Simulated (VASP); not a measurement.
Ge, 4 atoms in the cell. Symmetry: I4_1/amd, No. 141, tetragonal system. Conventional cell: a = 3.979 Å, b = 3.979 Å, c = 5.884 Å, α = 90.00°, β = 90.00°, γ = 90.00°. Ge (site symmetry -4m2) has 4 Ge at 2.47 Å within 3.3 Å. 

* Program: VASP 6.6.1
* Task: single point
* Functional: r2SCAN
* Potentials or basis: VASP PAW PBE potentials, release 64 (Ge_d)
* Cutoff: 550 eV
* k mesh: 8 × 8 × 6, shifted
* Occupations: gaussian, width 0.01 eV
* Spin: no spin polarisation
* Dipole correction: no
* Further INCAR settings: ALGO = Normal; EDIFF = 1e-06; NBANDS = 36

Potentials or basis: VASP PAW PBE potentials, release 64 (Ge_d).

Run with:

```bash
$ cat potpaw_PBE.64/Ge_d/POTCAR > POTCAR
$ cp INCAR.step1 INCAR
$ mpirun -np 1 vasp_std > vasp.out
$ cp INCAR.step2 INCAR
$ mpirun -np 1 vasp_std > vasp.out
```

Hardware: 1 thread of Oxide Virtual Turin-like Processor, on a shared host.

Question: Estimate the wall time of this run.

Answer: It took 7.8 min on 1 thread of Oxide Virtual Turin-like Processor, on a shared host, peak memory 0.21 GiB. Counts: k points 30.
